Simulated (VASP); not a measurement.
# Cu (Fm-3m) in VASP: elastic constants with PBEsol

Aim: the elastic constants of Cu with PBEsol.

Program: VASP 6.6.1. These are calculated values, not measurements. Logs are shortened: lines on timing, memory, paths and dates and some standing lists are left out, and cuts for length are marked.

## (1) The cell of the first run

It takes space group Fm-3m (No. 225, cubic). The conventional cell has a = 3.550 Å, b = 3.550 Å, c = 3.550 Å, α = 90.00°, β = 90.00°, γ = 90.00°. Within 3.3 Å of Cu (site symmetry m-3m) lie 12 Cu at 2.51 Å.

## (2) Elastic constants, PBEsol

File INCAR:

```
SYSTEM = Cu
PREC     = Accurate       ! precision mode
ENCUT    = 600            ! plane-wave cutoff, eV
EDIFF    = 1E-8           ! SCF threshold, eV
ISMEAR   = -1             ! smearing method
SIGMA    = 0.05           ! smearing width, eV
LREAL    = .False.        ! projectors in reciprocal space
LASPH    = .True.         ! aspherical terms in the spheres
NELM     = 80             ! most SCF steps
ALGO     = Normal         ! electronic algorithm
ISIF     = 3              ! what is computed and relaxed
LWAVE    = .False.        ! write WAVECAR
LCHARG   = .True.         ! write CHGCAR
GGA      = PS             ! functional
IBRION   = 6              ! ionic algorithm
NFREE    = 2            
POTIM    = 0.015          ! step
NSW      = 1              ! ionic steps
```

File KPOINTS:

```
regular mesh
0
Gamma
  26 26 26
  0 0 0
```

File POSCAR:

```
Cu
1.0
    0.0000000000      1.7748312555      1.7748312555
    1.7748312555      0.0000000000      1.7748312555
    1.7748312555      1.7748312555      0.0000000000
Cu
1
Direct
    0.0000000000      0.0000000000      0.0000000000
```

Potentials or basis: VASP PAW PBE potentials, release 64 (Cu).

The run is started by

```console
$ cat potpaw_PBE.64/Cu/POTCAR > POTCAR
$ mpirun -np 1 vasp_std > vasp.out
```

OUTCAR:

```text
SYSTEM = Cu
   PREC = Accurate
   ENCUT = 600
   EDIFF = 1E-8
   ISMEAR = -1
   LREAL = .False.
   LASPH = .True.
   NELM = 80
   ISIF = 3
   GGA = PS
   IBRION = 6
   NFREE = 2
   POTIM = 0.015
   NSW = 1

 ion  position               nearest neighbor table
   1  0.000  0.000  0.000-

  LATTYP: Found a face centered cubic cell.
 ALAT       =     3.5496625110

  Lattice vectors:

 A1 = (   0.0000000000,   1.7748312555,   1.7748312555)
 A2 = (   1.7748312555,   0.0000000000,   1.7748312555)
 A3 = (   1.7748312555,   1.7748312555,   0.0000000000)

Analysis of symmetry for initial positions (statically):
=====================================================================
 Subroutine PRICEL returns:
 Original cell was already a primitive cell.

 Routine SETGRP: Setting up the symmetry group for a
 face centered cubic supercell.

 Subroutine GETGRP returns: Found 48 space group operations
 (whereof 48 operations were pure point group operations)
 out of a pool of 48 trial point group operations.

The static configuration has the point symmetry O_h .

Analysis of symmetry for dynamics (positions and initial velocities):
=====================================================================
 Subroutine PRICEL returns:
 Original cell was already a primitive cell.

 Routine SETGRP: Setting up the symmetry group for a
 face centered cubic supercell.

 Subroutine GETGRP returns: Found 48 space group operations
 (whereof 48 operations were pure point group operations)
 out of a pool of 48 trial point group operations.

The dynamic configuration has the point symmetry O_h .

 Subroutine INISYM returns: Found 48 space group operations
 (whereof 48 operations are pure point group operations),
 and found     1 'primitive' translations

----------------------------------------------------------------------------------------

                                     Primitive cell

  volume of cell :      11.1815

  direct lattice vectors                    reciprocal lattice vectors
     0.000000000  1.774831256  1.774831256    -0.281716923  0.281716923  0.281716923
     1.774831256  0.000000000  1.774831256     0.281716923 -0.281716923  0.281716923
     1.774831256  1.774831256  0.000000000     0.281716923  0.281716923 -0.281716923

  length of vectors
     2.509990432  2.509990432  2.509990432     0.487948024  0.487948024  0.487948024

  position of ions in fractional coordinates (direct lattice)
     0.000000000  0.000000000  0.000000000

  ion indices of the primitive-cell ions
   primitive index   ion index
                 1           1

----------------------------------------------------------------------------------------

 KPOINTS: regular mesh

Automatic generation of k-mesh.
 Grid dimensions read from file:
 generate k-points for:   26   26   26

 Generating k-lattice:

  Cartesian coordinates                     Fractional coordinates (reciprocal lattice)
    -0.010835266  0.010835266  0.010835266     0.038461538  0.000000000  0.000000000
     0.010835266 -0.010835266  0.010835266     0.000000000  0.038461538  0.000000000
     0.010835266  0.010835266 -0.010835266     0.000000000  0.000000000  0.038461538

  Length of vectors
     0.018767232  0.018767232  0.018767232
[... 93 lines left out ...]

 number of electron      11.0000012 magnetization

 Free energy of the ion-electron system (eV)
  ---------------------------------------------------
  ext. energy  EPLUGINS =         0.00000000
  ---------------------------------------------------
  free energy    TOTEN  =        -4.30877720 eV

  energy without entropy =       -4.30657017  energy(sigma->0) =       -4.30767369

------------------------ aborting loop because EDIFF is reached ----------------------------------------

  FORCE on cell =-STRESS in cart. coord.  units (eV):
  Direction    XX          YY          ZZ          XY          YZ          ZX
  --------------------------------------------------------------------------------------
  -------------------------------------------------------------------------------------
  Total        0.1963055      0.1963055      0.1963055      0.0000000     -0.0000000      0.0000000
  in kB       28.1281980     28.1281980     28.1281980      0.0000000     -0.0000000      0.0000000
  external PRESSURE =      28.1281980 kB  Pullay stress =       0.0000000 kB
[... 86 lines left out ...]
  FREE ENERGIE OF THE ION-ELECTRON SYSTEM (eV)
  ---------------------------------------------------
  free  energy   TOTEN  =        -4.3040561832 eV

  energy  without entropy=       -4.3018924123  energy(sigma->0) =       -4.30297430

[... ionic steps 4 to 12 ...]

--------------------------------------- Ionic step       13  -------------------------------------------

 number of electron      11.0000011 magnetization

------------------------ aborting loop because EDIFF is reached ----------------------------------------
[... 65 lines left out ...]
--------------------------------------- Ionic step       15  -------------------------------------------

 number of electron      11.0000005 magnetization

 Free energy of the ion-electron system (eV)
  ---------------------------------------------------
  ext. energy  EPLUGINS =         0.00000000
  ---------------------------------------------------
  free energy    TOTEN  =        -4.30876905 eV

  energy without entropy =       -4.30656201  energy(sigma->0) =       -4.30766553

 E-fermi :   8.1012     XC(G=0): -13.2304

 val. band max:        8.0928471411   @ k =   0.4615   0.2308   0.0000
 cond. band min:       8.1158998927   @ k =   0.5000   0.3462   0.1538
 fundamental gap:      0.0230527516
 Fermi energy:         8.1011689926

 k-point     1 :       0.0000    0.0000    0.0000
  band No.  band energies     occupation
      1      -1.7191      2.00000
      2       4.8956      2.00000
      3       4.8956      2.00000
      4       4.8956      2.00000
      5       5.8013      2.00000
      6       5.8013      2.00000
      7      31.1152      0.00000
      8      34.1590      0.00000
      9      34.1590      0.00000
[... 265 lines left out ...]
 k-point    24 :       0.3846    0.0385    0.0000
  band No.  band energies     occupation
      1       2.2387      2.00000
      2       4.9183      2.00000
      3       4.9626      2.00000
      4       5.1624      2.00000
      5       6.2836      2.00000
      6       6.2894      2.00000
      7      15.4473      0.00000
      8      29.6817      0.00000
      9      30.0084      0.00000

 [... further k-points ...]

------------------------ aborting loop because EDIFF is reached ----------------------------------------

  FORCE on cell =-STRESS in cart. coord.  units (eV):
  Direction    XX          YY          ZZ          XY          YZ          ZX
  --------------------------------------------------------------------------------------
  -------------------------------------------------------------------------------------
  Total        0.1960761      0.1960761      0.1960761      0.0000000      0.0000000      0.0000000
  in kB       28.0953278     28.0953278     28.0953278      0.0000000      0.0000000      0.0000000
  external PRESSURE =      28.0953278 kB  Pullay stress =       0.0000000 kB
[... 16 lines left out ...]
  FREE ENERGIE OF THE ION-ELECTRON SYSTEM (eV)
  ---------------------------------------------------
  free  energy   TOTEN  =        -4.3087690462 eV

  energy  without entropy=       -4.3065620057  energy(sigma->0) =       -4.30766553

 INTERNAL STRAIN TENSORS FROM STRAINED CELLS
 ============================================

 INTERNAL STRAIN TENSOR FOR ION    1 for displacements in x,y,z  (eV/Angst):
          X           Y           Z          XY          YZ          ZX
  --------------------------------------------------------------------------------
  x     0.00000     0.00000     0.00000     0.00000     0.00000     0.00000
  y     0.00000     0.00000     0.00000     0.00000     0.00000     0.00000
  z     0.00000    -0.00000     0.00000    -0.00000    -0.00000     0.00000

 INTERNAL STRAIN TENSORS FROM DISPLACED ATOMS
 ============================================

 INTERNAL STRAIN TENSOR FOR ION    1 for displacements in x,y,z  (eV/Angst):
          X           Y           Z          XY          YZ          ZX
  --------------------------------------------------------------------------------
  x     0.00000     0.00000     0.00000     0.00000     0.00000     0.00000
  y     0.00000     0.00000     0.00000     0.00000     0.00000     0.00000
  z     0.00000     0.00000     0.00000     0.00000     0.00000     0.00000

 Eigenvectors and eigenvalues of the dynamical matrix
 ----------------------------------------------------

   1 f  =    0.000000 THz     0.000000 2PiTHz    0.000000 cm-1     0.000000 meV
             X         Y         Z           dx          dy          dz
      0.000000  0.000000  0.000000     1.000000    0.000000    0.000000

   2 f  =    0.000000 THz     0.000000 2PiTHz    0.000000 cm-1     0.000000 meV
             X         Y         Z           dx          dy          dz
      0.000000  0.000000  0.000000     0.000000    1.000000    0.000000

   3 f  =    0.000000 THz     0.000000 2PiTHz    0.000000 cm-1     0.000000 meV
             X         Y         Z           dx          dy          dz
      0.000000  0.000000  0.000000     0.000000    0.000000    1.000000

--------------------------------------------------------------------------------------------------------

 ELASTIC MODULI CONTR FROM IONIC RELAXATION (kBar)
 Direction    XX          YY          ZZ          XY          YZ          ZX
 --------------------------------------------------------------------------------
 XX           0.0000      0.0000      0.0000      0.0000      0.0000      0.0000
 YY           0.0000      0.0000      0.0000      0.0000      0.0000      0.0000
 ZZ           0.0000      0.0000      0.0000      0.0000      0.0000      0.0000
 XY           0.0000      0.0000      0.0000      0.0000      0.0000      0.0000
 YZ           0.0000      0.0000      0.0000      0.0000      0.0000      0.0000
 ZX           0.0000      0.0000      0.0000      0.0000      0.0000      0.0000
 --------------------------------------------------------------------------------

 TOTAL ELASTIC MODULI (kBar)
 Direction    XX          YY          ZZ          XY          YZ          ZX
 --------------------------------------------------------------------------------
 XX        2208.0900   1523.2242   1523.2242      0.0000     -0.0000      0.0000
 YY        1523.2242   2208.0900   1523.2242      0.0000      0.0000      0.0000
 ZZ        1523.2242   1523.2242   2208.0900     -0.0000     -0.0000      0.0000
 XY           0.0000      0.0000     -0.0000   1019.5054      0.0000     -0.0000
 YZ          -0.0000      0.0000     -0.0000      0.0000   1019.5054      0.0000
 ZX           0.0000      0.0000      0.0000     -0.0000      0.0000   1019.5054
 --------------------------------------------------------------------------------
```

It took 74 min on 1 thread of Intel Xeon 8259CL, shared host; peak memory 1.1 GiB.

Results:

* Elastic constants C11, C12, C44: 224, 155, 102 GPa
* Voigt bulk modulus: 178 GPa

Elastic tensor in Voigt notation (GPa, in the Cartesian axes of the cell as first typed):
```
224 155 155   0   0   0
155 224 155   0   0   0
155 155 224   0   0   0
  0   0   0 102   0   0
  0   0   0   0 102   0
  0   0   0   0   0 102
```

Clamped-ion elastic tensor (GPa):
```
224 155 155   0   0   0
155 224 155   0   0   0
155 155 224   0   0   0
  0   0   0 102   0   0
  0   0   0   0 102   0
  0   0   0   0   0 102
```

Note on the elastic constants: the cell is under a pressure of 2.8 GPa, the mean of the first three numbers on OUTCAR's first "in kB" line. With IBRION = 6, VASP's tables follow a convention in which the nine constants of the upper-left block (C11, C12, …, C33) lack the cell's pressure, while stability, moduli and sound speeds follow from the slopes of stress against strain, which include it. So 2.8 GPa was added to those nine, and the others, such as C44, are unchanged. That makes C11 224 GPa in place of 221, and the Voigt bulk modulus 178 GPa in place of 175. The table in the OUTCAR excerpt is as VASP printed it.

Caveat: the cell is under stress, which shifts elastic constants; the PAW data sets were made with another functional, which shifts forces and pressure a little.
